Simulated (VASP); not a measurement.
# SiP5 (P3m1) in VASP: notebook, part 2 of 2

VASP 6.6.1.

## Step 4: Single point, PBE

This run uses another cell than the first one, of 22.78 Å³/atom.

INCAR reads:

```
PREC = Accurate
ENCUT = 500
EDIFF = 1E-6
ISMEAR = 0
SIGMA = 0.2
LREAL = F
LASPH = T
NELM = 120
ALGO = Normal
ISIF = 2
LWAVE = F
LCHARG = F
GGA = PE
NBANDS = 24
GGA_COMPAT = F
```

KPOINTS reads:

```
regular mesh
0
Gamma
  5 5 2
```

POSCAR reads:

```
SiP5
1.0
    4.7303368021     -0.0000000033      0.0000000000
   -2.3651683982      4.0965918407      0.0000000000
    0.0000000000      0.0000000000      7.0547968505
Si P
1 5
Direct
    0.3333333333      0.6666666667      0.6203024328
    0.5091605720      0.4908394280      0.8703614503
    0.5091605720      0.0183211441      0.8703614503
    0.9816788559      0.4908394280      0.8703614503
    0.3333333333      0.6666666667      0.3072857827
    0.6666666667      0.3333333333      0.2943065337
```

Potentials or basis: VASP PAW PBE potentials, release 64 (Si, P).

On the command line:

```console
$ cat potpaw_PBE.64/Si/POTCAR potpaw_PBE.64/P/POTCAR > POTCAR
$ mpirun -np 1 vasp_std > vasp.out
```

OUTCAR:

```text
PREC = Accurate
   ENCUT = 500
   EDIFF = 1E-6
   ISMEAR = 0
   LREAL = F
   LASPH = T
   NELM = 120
   ISIF = 2
   GGA = PE

 ion  position               nearest neighbor table
   1  0.333  0.667  0.620-   5 2.21   3 2.28   4 2.28   2 2.28
   2  0.509  0.491  0.870-   3 2.24   4 2.24   1 2.28   3 2.50   4 2.50
   3  0.509  0.018  0.870-   4 2.24   2 2.24   1 2.28   4 2.50   2 2.50
   4  0.982  0.491  0.870-   3 2.24   2 2.24   1 2.28   3 2.50   2 2.50
   5  0.333  0.667  0.307-   1 2.21   6 2.73   6 2.73   6 2.73
   6  0.667  0.333  0.294-   5 2.73   5 2.73   5 2.73

  LATTYP: Found a hexagonal cell.
 ALAT       =     4.7303368021
 C/A-ratio  =     1.4913941957

  Lattice vectors:

 A1 = (   4.7303368021,  -0.0000000033,   0.0000000000)
 A2 = (  -2.3651683982,   4.0965918407,   0.0000000000)
 A3 = (   0.0000000000,   0.0000000000,   7.0547968505)

Analysis of symmetry for initial positions (statically):
=====================================================================
 Subroutine PRICEL returns:
 Original cell was already a primitive cell.

 Routine SETGRP: Setting up the symmetry group for a
 hexagonal supercell.

 Subroutine GETGRP returns: Found  6 space group operations
 (whereof  6 operations were pure point group operations)
 out of a pool of 24 trial point group operations.

The static configuration has the point symmetry C_3v.

Analysis of symmetry for dynamics (positions and initial velocities):
=====================================================================
 Subroutine PRICEL returns:
 Original cell was already a primitive cell.

 Routine SETGRP: Setting up the symmetry group for a
 hexagonal supercell.

 Subroutine GETGRP returns: Found  6 space group operations
 (whereof  6 operations were pure point group operations)
 out of a pool of 24 trial point group operations.
[... 113 lines left out ...]
     AMIX     =   0.40;   BMIX     =  1.00
     AMIX_MAG =   1.60;   BMIX_MAG =  1.00
  volume/ion in A,a.u.               =      22.78       153.76
  Fermi-wavevector in a.u.,A,eV,Ry     =   0.976355  1.845043 12.970012  0.953269
  Thomas-Fermi vector in A             =   2.106967
   LORBIT       =      0    0 simple, 1 ext, 2 COOP (PROOUT), +10 PAW based schemes
   GGA     = PE    functional components
   LHFCALC =     F    Hartree Fock is set to
   AEXX    =    0.0000 exact exchange contribution
   IVDW    =     0    specifies the selected vdW correction
   LEPSILON=     F    determine dielectric tensor
   LRPA    =     F    only Hartree local field effects (RPA)
 non-spin polarized calculation
 Gauss-broadening in eV      SIGMA  =   0.20
  energy-cutoff  :      500.00
  volume of cell :      136.71
 maximum number of plane-waves:      3523
 NGX is ok and might be reduce to    36

 number of electron      29.0000002 magnetization

 Free energy of the ion-electron system (eV)
  ---------------------------------------------------
  ext. energy  EPLUGINS =         0.00000000
  ---------------------------------------------------
  free energy    TOTEN  =       -28.48050443 eV

  energy without entropy =      -28.41710428  energy(sigma->0) =      -28.44880435

 E-fermi :   4.2969     XC(G=0):  -8.8359

 val. band max:        4.2462551381   @ k =   0.2000   0.0000   0.0000
 cond. band min:       4.5394914138   @ k =   0.4000   0.0000   0.0000
 fundamental gap:      0.2932362756
 Fermi energy:         4.2969224273

 k-point     1 :       0.0000    0.0000    0.0000
  band No.  band energies     occupation
      1     -10.7286      2.00000
      2      -7.5500      2.00000
      3      -5.2939      2.00000
      4      -3.3483      2.00000
      5      -3.2184      2.00000
      6      -3.2184      2.00000
[... 259 lines left out ...]
     23       9.1747      0.00000
     24       9.9312      0.00000

------------------------ aborting loop because EDIFF is reached ----------------------------------------

  FORCE on cell =-STRESS in cart. coord.  units (eV):
  Direction    XX          YY          ZZ          XY          YZ          ZX
  --------------------------------------------------------------------------------------
  -------------------------------------------------------------------------------------
  Total        0.1683156      0.1683156     -0.6003737     -0.0000000      0.0000000     -0.0000000
  in kB        1.9725848      1.9725848     -7.0361155     -0.0000000      0.0000000     -0.0000000
  external PRESSURE =      -1.0303153 kB  Pullay stress =       0.0000000 kB

 VOLUME and BASIS-vectors are now :
 -----------------------------------------------------------------------------
  energy-cutoff  :      500.00
  volume of cell :      136.71
      direct lattice vectors                 reciprocal lattice vectors
     4.730336802 -0.000000003  0.000000000     0.211401438  0.122052677  0.000000000
    -2.365168398  4.096591841  0.000000000     0.000000000  0.244105354  0.000000000
     0.000000000  0.000000000  7.054796850     0.000000000  0.000000000  0.141747526

 POSITION                                       TOTAL-FORCE (eV/Angst)
 -----------------------------------------------------------------------------------
      0.00000      2.73106      4.37611         0.000000     -0.000000      0.045370
      1.24758      2.01077      6.14022         0.044551     -0.025721     -0.024033
      2.36517      0.07505      6.14022         0.000000      0.051443     -0.024033
      3.48275      2.01077      6.14022        -0.044551     -0.025721     -0.024033
      0.00000      2.73106      2.16784         0.000000     -0.000000      0.032368
      2.36517      1.36553      2.07627         0.000000     -0.000000     -0.005637
 -----------------------------------------------------------------------------------
    total drift:                                0.000000     -0.000000      0.000054

  FREE ENERGIE OF THE ION-ELECTRON SYSTEM (eV)
  ---------------------------------------------------
  free  energy   TOTEN  =       -28.4805044261 eV

  energy  without entropy=      -28.4171042791  energy(sigma->0) =      -28.44880435
```

Run time: 26 s. Hardware: 1 thread of Intel Xeon 8481C, shared host; peak memory 0.24 GiB.

Results:

```yaml
Free_energy: -28.4805 eV
Pressure: -0.1 GPa
Largest_force: 0.057 eV/Å
Band_gap_on_the_k_mesh: zero (an odd number of electrons rules out a gap without spin polarisation)
```

Forces in eV/Å, atoms in the order of the input:
```
Si   0.000  0.000  0.045
P    0.045 -0.026 -0.024
P    0.000  0.051 -0.024
P   -0.045 -0.026 -0.024
P    0.000  0.000  0.032
P    0.000  0.000 -0.006
```

Levels at points of the mesh, in eV from the Fermi level:
```
           k point  band 12  band 13  band 14  band 15  band 16  band 17  band 18  band 19
(0.00, 0.00, 0.00)    -2.71    -1.13    -0.71    -0.71     0.82     0.82     1.40     2.37
(0.00, 0.00, 0.50)    -3.24    -0.15    -0.07    -0.07     0.62     0.62     1.44     2.54
```

Caveat: the k points lie up to 0.45 Å⁻¹ apart, too coarse for converged energies and pressures of a metal; this functional lacks dispersion, which binds layers or chains, so the pressure and a relaxed spacing across them are unreliable; an odd number of electrons without spin polarisation forces a metal; a magnetic or distorted state may lie lower.

## Step 5: Summary

```tsv
cell	k mesh	smearing	gap on the mesh (eV)	pressure (GPa)	largest force (eV/Å)
a = 3.470, b = 3.470, c = 9.429 Å, angles 90.0, 90.0, 120.0°, 6 atoms, atomic positions A	6 × 6 × 2	gaussian 0.1 eV	none	-0.4	0.10
a = 3.451, b = 3.451, c = 19.617 Å, angles 90.0, 90.0, 120.0°, 12 atoms, atomic positions B	6 × 6 × 1	gaussian 0.2 eV	none	-0.6	0.14
a = 4.730, b = 4.730, c = 7.055 Å, angles 90.0, 90.0, 120.0°, 6 atoms, atomic positions C	5 × 5 × 2	gaussian 0.2 eV	none	-0.1	0.06
```

Alike in all rows: task single point; level PBE; potentials or basis VASP PAW PBE potentials, release 64 (Si, P); no spin polarisation; cutoff (eV) 500.

Caveats: some runs use coarse meshes; an odd number of electrons without spin polarisation forces a metal (at least some runs); a magnetic or distorted state may lie lower (at least some runs); this functional lacks dispersion, which binds layers or chains, so the pressure and a relaxed spacing across them are unreliable (at least some runs).

Absolute energies hang on the potentials; compare differences alone.

The gap in the log of VASP goes by the Fermi energy; the results here count the filled bands.